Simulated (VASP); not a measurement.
SnS2: single point with PBE+D3(BJ)

The system is SnS2.

```
CELL_PARAMETERS angstrom
3.66974 0.00000 0.00000
-1.83487 3.14631 0.00000
0.00000 0.00000 5.79992
ATOMIC_POSITIONS crystal
Sn 0.00000 0.00000 0.00000
S 0.66667 0.33333 0.25486
S 0.33333 0.66667 0.74514
```

This cell differs from its parent crystal: strain -0.0100 x Voigt [0, 1, 0, 0, 0, 0].

```json
{
  "Program": "VASP 6.6.1",
  "Task": "single point",
  "Functional": "PBE",
  "Dispersion": "D3(BJ)",
  "Potentials or basis": "VASP PAW PBE potentials, release 64 (Sn_d, S)",
  "Cutoff": "500 eV",
  "k mesh": "12 × 12 × 6",
  "Occupations": "gaussian, width 0.05 eV",
  "Spin": "no spin polarisation",
  "Dipole correction": "no",
  "Further INCAR settings": "ALGO = Normal; EDIFF = 1e-06; NBANDS = 20"
}
```

| Property | Result |
| --- | --- |
| Pressure | 0.7 GPa |
| Largest force | 0.056 eV/Å |
| Band gap on the k mesh | 1.25 eV (least direct gap 1.83 eV) |
| Dispersion energy per atom | -0.332 eV |

Forces on the atoms (eV/Å):
```
Sn   0.000  0.000  0.000
S    0.000 -0.007  0.056
S    0.000  0.007 -0.056
```

Stress tensor (GPa, compression positive):
```
 0.38  0.00  0.00
 0.00  1.35 -0.06
 0.00 -0.06  0.48
```

Levels at points of the mesh, in eV from the valence-band top:
```csv
k point,band 10,band 11,band 12,band 13,band 14,band 15,band 16,band 17
"(0.00, 0.00, 0.00)",-0.70,-0.50,-0.45,-0.02,1.82,3.56,5.31,5.43
"(0.50, 0.00, 0.00)",-2.92,-2.60,-1.21,-0.34,1.69,4.41,5.80,5.98
"(0.00, 0.50, 0.00)",-2.88,-2.69,-1.20,-0.40,1.60,4.30,5.77,5.88
"(0.00, 0.00, 0.50)",-0.84,-0.80,-0.33,-0.28,3.06,3.64,5.01,5.12
"(0.50, 0.00, 0.50)",-2.40,-1.87,-0.84,-0.76,1.42,4.60,5.42,6.35
"(0.00, 0.50, 0.50)",-2.49,-1.86,-0.86,-0.82,1.37,4.55,5.41,6.36
```

Wall time 3.1 min on 1 thread of Oxide Virtual Turin-like Processor (shared host), peak memory 0.36 GiB.

Caveat: the cell differs from its parent crystal (strain -0.0100 x Voigt [0, 1, 0, 0, 0, 0]); spin-orbit coupling is left out, which moves the levels of the heavy elements. A k mesh can miss the band edges.
